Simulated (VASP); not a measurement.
# SiNi3 (Pm-3m) in VASP: single point with PBEsol

Aim: the single point of SiNi3 with PBEsol.

Everything below comes from runs of VASP 6.6.1. Logs are shortened: lines on timing, memory, paths and dates and some standing lists are left out, and cuts for length are marked.

## 1. The cell of the first run

The structure is cubic, space group Pm-3m (No. 221). Conventional cell: a = 3.461 Å, b = 3.461 Å, c = 3.461 Å, α = 90.00°, β = 90.00°, γ = 90.00°. Within 3.2 Å of Si (site symmetry m-3m) lie 12 Ni at 2.45 Å. Within 3.2 Å of Ni (site symmetry 4/mmm) lie 4 Si at 2.45 Å and 8 Ni at 2.45 Å.

## 2. Single point, PBEsol

File INCAR:

```
ALGO = Normal ; EDIFF = 1E-6
ENCUT = 600 ; GGA = PS
GGA_COMPAT = F ; ISIF = 2
ISMEAR = 0 ; LASPH = T
LCHARG = F ; LREAL = F
LWAVE = F ; NBANDS = 25
NELM = 120 ; PREC = Accurate
SIGMA = 0.1
```

File KPOINTS:

```
k-points
0
Gamma
  18 18 18
```

File POSCAR:

```
SiNi3
1.0
    3.4613050234      0.0000000000      0.0000000000
    0.0000000000      3.4613050234      0.0000000000
    0.0000000000      0.0000000000      3.4613050234
Si Ni
1 3
Direct
    0.0000000000      0.0000000000      0.0000000000
    0.0000000000      0.5000000000      0.5000000000
    0.5000000000      0.5000000000      0.0000000000
    0.5000000000      0.0000000000      0.5000000000
```

Potentials or basis: VASP PAW PBE potentials, release 64 (Si, Ni).

Run with:

```bash
$ cat potpaw_PBE.64/Si/POTCAR potpaw_PBE.64/Ni/POTCAR > POTCAR
$ mpirun -np 1 vasp_std > vasp.out
```

OUTCAR:

```text
EDIFF = 1E-6
   ENCUT = 600
   GGA = PS
   ISIF = 2
   ISMEAR = 0
   LASPH = T
   LREAL = F
   NELM = 120
   PREC = Accurate

 ion  position               nearest neighbor table
   1  0.000  0.000  0.000-   2 2.45   3 2.45   4 2.45   2 2.45   4 2.45   2 2.45   3 2.45   2 2.45
                             3 2.45   4 2.45   4 2.45   3 2.45
   2  0.000  0.500  0.500-   1 2.45   3 2.45   4 2.45   1 2.45   3 2.45   1 2.45   4 2.45   1 2.45
                             3 2.45   4 2.45   3 2.45   4 2.45
   3  0.500  0.500  0.000-   1 2.45   2 2.45   4 2.45   2 2.45   4 2.45   1 2.45   4 2.45   4 2.45
                             1 2.45   2 2.45   2 2.45   1 2.45
   4  0.500  0.000  0.500-   1 2.45   2 2.45   3 2.45   1 2.45   3 2.45   2 2.45   3 2.45   3 2.45
                             1 2.45   2 2.45   1 2.45   2 2.45

  LATTYP: Found a simple cubic cell.
 ALAT       =     3.4613050234

  Lattice vectors:

 A1 = (   3.4613050234,   0.0000000000,   0.0000000000)
 A2 = (   0.0000000000,   3.4613050234,   0.0000000000)
 A3 = (   0.0000000000,   0.0000000000,   3.4613050234)

Analysis of symmetry for initial positions (statically):
=====================================================================
 Subroutine PRICEL returns:
 Original cell was already a primitive cell.

 Routine SETGRP: Setting up the symmetry group for a
 simple cubic supercell.

 Subroutine GETGRP returns: Found 48 space group operations
 (whereof 48 operations were pure point group operations)
 out of a pool of 48 trial point group operations.

The static configuration has the point symmetry O_h .

Analysis of symmetry for dynamics (positions and initial velocities):
=====================================================================
 Subroutine PRICEL returns:
 Original cell was already a primitive cell.

 Routine SETGRP: Setting up the symmetry group for a
 simple cubic supercell.

 Subroutine GETGRP returns: Found 48 space group operations
 (whereof 48 operations were pure point group operations)
 out of a pool of 48 trial point group operations.

The dynamic configuration has the point symmetry O_h .

 Subroutine INISYM returns: Found 48 space group operations
 (whereof 48 operations are pure point group operations),
 and found     1 'primitive' translations

----------------------------------------------------------------------------------------

                                     Primitive cell

  volume of cell :      41.4686

  direct lattice vectors                    reciprocal lattice vectors
     3.461305023  0.000000000  0.000000000     0.288908372  0.000000000  0.000000000
     0.000000000  3.461305023  0.000000000     0.000000000  0.288908372  0.000000000
     0.000000000  0.000000000  3.461305023     0.000000000  0.000000000  0.288908372

  length of vectors
     3.461305023  3.461305023  3.461305023     0.288908372  0.288908372  0.288908372

  position of ions in fractional coordinates (direct lattice)
     0.000000000  0.000000000  0.000000000
     0.000000000  0.500000000  0.500000000
     0.500000000  0.500000000  0.000000000
     0.500000000  0.000000000  0.500000000

  ion indices of the primitive-cell ions
   primitive index   ion index
                 1           1
                 2           2
                 3           3
                 4           4

----------------------------------------------------------------------------------------

 KPOINTS: k-points

Automatic generation of k-mesh.
 Grid dimensions read from file:
 generate k-points for:   18   18   18

 Generating k-lattice:

  Cartesian coordinates                     Fractional coordinates (reciprocal lattice)
     0.016050465  0.000000000  0.000000000     0.055555556  0.000000000  0.000000000
     0.000000000  0.016050465  0.000000000     0.000000000  0.055555556  0.000000000
     0.000000000  0.000000000  0.016050465     0.000000000  0.000000000  0.055555556

  Length of vectors
     0.016050465  0.016050465  0.016050465

  Shift w.r.t. Gamma in fractional coordinates (k-lattice)
     0.000000000  0.000000000  0.000000000

 Subroutine IBZKPT returns following result:
 ===========================================

 Found    220 irreducible k-points:

 Following reciprocal coordinates:
            Coordinates               Weight
  0.000000  0.000000  0.000000      1.000000
  0.055556  0.000000  0.000000      6.000000
  0.111111  0.000000  0.000000      6.000000
  0.166667  0.000000  0.000000      6.000000
  0.222222  0.000000  0.000000      6.000000
  0.277778  0.000000  0.000000      6.000000
[... 16 lines left out ...]
  0.277778  0.111111  0.000000     24.000000
  0.333333  0.111111  0.000000     24.000000
 [... further k-points ...]
   k-points           NKPTS =    220   k-points in BZ     NKDIM =    220   number of bands    NBANDS=     25
   number of dos      NEDOS =    301   number of ions     NIONS =      4
   total plane-waves  NPLWV =  21952
   dimension x,y,z NGX =    28 NGY =   28 NGZ =   28
   dimension x,y,z NGXF=    56 NGYF=   56 NGZF=   56
   ions per type =               1   3
   NGX,Y,Z   is equivalent  to a cutoff of  13.45, 13.45, 13.45 a.u.
   NGXF,Y,Z  is equivalent  to a cutoff of  26.90, 26.90, 26.90 a.u.
 SYSTEM =  unknown system
   PREC   = accura    normal or accurate (medium, high low for compatibility)
   ISTART =      0    job   : 0-new  1-cont  2-samecut
   ICHARG =      2    charge: 1-file 2-atom 10-const
   ISPIN  =      1    spin polarized calculation?
   LNONCOLLINEAR =      F non collinear calculations
   LSORBIT =      F    spin-orbit coupling
   LASPH  =      T    aspherical Exc in radial PAW
   ENCUT  =  600.0 eV  44.10 Ry    6.64 a.u.   6.91  6.91  6.91*2*pi/ulx,y,z
   NELM   =    120;   NELMIN=  2; NELMDL= -5     # of ELM steps
   EDIFF  = 0.1E-05   stopping-criterion for ELM
   LREAL  =      F    real-space projection
   EDIFFG = 0.1E-04   stopping-criterion for IOM
   NSW    =      0    number of steps for IOM
   IBRION =     -1    ionic relax: 0-MD 1-quasi-New 2-CG
   NFREE  =      0    steps in history (QN), initial steepest desc. (CG)
   ISIF   =      2    stress and relaxation
   ISYM   =      2    0-nonsym 1-usesym 2-fastsym
   POTIM  = 0.5000    time-step for ionic-motion
   TEBEG  =    0.0;   TEEND  =   0.0 temperature during run
   PSTRESS=    0.0 pullay stress
   NELECT =      34.0000    total number of electrons
   NUPDOWN=      -1.0000    fix difference up-down
   EMIN   =  10.00;   EMAX   =-10.00  energy-range for DOS
   EFERMI =   0.00;   METHOD = LEGACY
   ISMEAR =     0;   SIGMA  =   0.10  broadening in eV -4-tet -1-fermi 0-gaus
   EFERMI_NEDOS =   21; number of points for ismear=-14 and -15
   IALGO  =     38    algorithm
   IMIX   =      4    mixing-type and parameters
     AMIX     =   0.40;   BMIX     =  1.00
     AMIX_MAG =   1.60;   BMIX_MAG =  1.00
  volume/ion in A,a.u.               =      10.37        69.96
  Fermi-wavevector in a.u.,A,eV,Ry     =   1.532244  2.895521 31.943373  2.347772
  Thomas-Fermi vector in A             =   2.639477
   LORBIT       =      0    0 simple, 1 ext, 2 COOP (PROOUT), +10 PAW based schemes
   GGA     = PS    functional components
   LHFCALC =     F    Hartree Fock is set to
   AEXX    =    0.0000 exact exchange contribution
   IVDW    =     0    specifies the selected vdW correction
   LEPSILON=     F    determine dielectric tensor
   LRPA    =     F    only Hartree local field effects (RPA)
 non-spin polarized calculation
 Gauss-broadening in eV      SIGMA  =   0.10
  energy-cutoff  :      600.00
  volume of cell :       41.47
 maximum number of plane-waves:      1409
 NGX is ok and might be reduce to    28

 number of electron      33.9999971 magnetization

 Free energy of the ion-electron system (eV)
  ---------------------------------------------------
  ext. energy  EPLUGINS =         0.00000000
  ---------------------------------------------------
  free energy    TOTEN  =       -26.29682936 eV

  energy without entropy =      -26.28710598  energy(sigma->0) =      -26.29196767

 E-fermi :  11.0906     XC(G=0): -13.4546

 val. band max:       11.0777031117   @ k =   0.5000   0.5000   0.3333
 cond. band min:      11.0917231741   @ k =   0.2222   0.0556   0.0000
 fundamental gap:      0.0140200624
 Fermi energy:        11.0905982426

 k-point     1 :       0.0000    0.0000    0.0000
  band No.  band energies     occupation
      1      -1.1446      2.00000
      2       5.9605      2.00000
      3       6.7887      2.00000
      4       6.7887      2.00000
      5       7.3352      2.00000
      6       7.3352      2.00000
[... 17 lines left out ...]
     24      21.9247      0.00000
     25      21.9247      0.00000

 k-point     2 :       0.0556    0.0000    0.0000
  band No.  band energies     occupation
      1      -1.1072      2.00000
      2       5.9715      2.00000
      3       6.7369      2.00000
      4       6.8158      2.00000
      5       7.3329      2.00000
      6       7.3329      2.00000
[... 17 lines left out ...]
     24      21.8110      0.00000
     25      21.8281      0.00000

 k-point     3 :       0.1111    0.0000    0.0000
  band No.  band energies     occupation
      1      -0.9952      2.00000
      2       5.9848      2.00000
      3       6.5907      2.00000
      4       6.8958      2.00000
      5       7.3252      2.00000
      6       7.3252      2.00000
[... 552 lines left out ...]
 k-point    23 :       0.2778    0.1111    0.0000
  band No.  band energies     occupation
      1      -0.1028      2.00000
      2       5.0623      2.00000
      3       6.5549      2.00000
      4       7.0303      2.00000
      5       7.2000      2.00000
      6       7.4807      2.00000
[... 17 lines left out ...]
     24      20.2044      0.00000
     25      22.2975      0.00000

 k-point    24 :       0.3333    0.1111    0.0000
  band No.  band energies     occupation
      1       0.2563      2.00000
      2       4.4638      2.00000
      3       6.6939      2.00000
      4       7.0467      2.00000
      5       7.1685      2.00000
      6       7.6553      2.00000
[... 17 lines left out ...]
     24      20.1792      0.00000
     25      23.1313      0.00000

 [... further k-points ...]

------------------------ aborting loop because EDIFF is reached ----------------------------------------

  FORCE on cell =-STRESS in cart. coord.  units (eV):
  Direction    XX          YY          ZZ          XY          YZ          ZX
  --------------------------------------------------------------------------------------
  -------------------------------------------------------------------------------------
  Total       -0.0107683     -0.0107683     -0.0107683     -0.0000000      0.0000000     -0.0000000
  in kB       -0.4160436     -0.4160436     -0.4160436     -0.0000000      0.0000000     -0.0000000
  external PRESSURE =      -0.4160436 kB  Pullay stress =       0.0000000 kB

 VOLUME and BASIS-vectors are now :
 -----------------------------------------------------------------------------
  energy-cutoff  :      600.00
  volume of cell :       41.47
      direct lattice vectors                 reciprocal lattice vectors
     3.461305023  0.000000000  0.000000000     0.288908372  0.000000000  0.000000000
     0.000000000  3.461305023  0.000000000     0.000000000  0.288908372  0.000000000
     0.000000000  0.000000000  3.461305023     0.000000000  0.000000000  0.288908372

 POSITION                                       TOTAL-FORCE (eV/Angst)
 -----------------------------------------------------------------------------------
      0.00000      0.00000      0.00000         0.000000      0.000000      0.000000
      0.00000      1.73065      1.73065         0.000000      0.000000      0.000000
      1.73065      1.73065      0.00000         0.000000      0.000000      0.000000
      1.73065      0.00000      1.73065         0.000000      0.000000      0.000000
 -----------------------------------------------------------------------------------
    total drift:                                0.000000      0.000000      0.000000

  FREE ENERGIE OF THE ION-ELECTRON SYSTEM (eV)
  ---------------------------------------------------
  free  energy   TOTEN  =       -26.2968293644 eV

  energy  without entropy=      -26.2871059821  energy(sigma->0) =      -26.29196767
```

Wall time 2.8 min (1 thread of Intel Xeon (Emerald Rapids), shared host); peak memory 0.34 GiB.

What came out:

- Free energy: -26.2968 eV
- Pressure: 0.0 GPa
- Band gap on the k mesh: zero (bands 17 and 18 overlap by 0.25 eV)

Caveat: the PAW data sets were made with another functional, which shifts forces and pressure a little. Spin polarisation is off, so any magnetic state and its effect on volume and gap are missing.
